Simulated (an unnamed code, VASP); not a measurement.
**One calculation of Te, two programs**

```
Te
1.0
     4.45400    0.00000    0.00000
    -2.22700    3.85728    0.00000
     0.00000    0.00000    5.92400
Te
3
Cartesian
  1.6279 2.8197 0.0000
  -0.5991 1.0376 3.9493
  1.1981 0.0000 1.9747
```

Alike in both runs: task relaxation of cell and atoms; functional PBE; dispersion D3(BJ); k mesh 7 × 7 × 5; occupations fermi-dirac, width 0.05 eV; no spin polarisation.

```csv
,VASP,unnamed code
version,VASP 6.6.1,unnamed code
potentials or method,"VASP PAW PBE potentials, release 64 (Te)",unnamed-code PAW
plane-wave cutoff (eV),600,420
valence electrons in the cell,18,48
```

The unnamed code gave:

| Property | Result |
| --- | --- |
| gap on the k mesh at the Fermi level, each at its own relaxed structure (eV) | 0.49 |
| relaxed volume (Å³/atom) | 32.16 |
| relaxed length of the cell vector where the two differ most in proportion (Å) | 4.322 |

**Question.** Estimate VASP's values.

**Answer.** gap on the k mesh at the Fermi level, each at its own relaxed structure (eV): 0.49; relaxed volume (Å³/atom): 32.11; relaxed length of the cell vector where the two differ most in proportion (Å): 4.318.

VASP's potentials hold 18 valence electrons a cell and the unnamed code's 48, so a difference there can come from the potentials and not from the codes.

Neither program's run includes spin-orbit coupling. Noted on the unnamed code's run: odd divisions of the mesh miss points on the zone boundary, where band edges often lie, so the gap on the mesh can be too wide; the plane-wave basis is chosen anew once the cell has moved, so the energies of steps on either side of that aren't comparable.

Run times:

|  | VASP | unnamed code |
| --- | --- | --- |
| wall time | not given | 22 s |
| run on | 1 core | 2 threads |
| processor | Intel Xeon Platinum 8488C (Sapphire Rapids) | Intel Xeon at 2.7 GHz |
| launch command | `mpirun -np 1 vasp_std > vasp.out` | `dft run input.yaml --threads 2 --pin off --max-ram 5632MiB --backend cpu --events-out ev --progress --plain --runs-dir out` |

Each run was timed once on a host shared with other jobs, which can slow it. The unnamed code's time covers its whole relaxation, of 6 steps. The unnamed code was a development build.
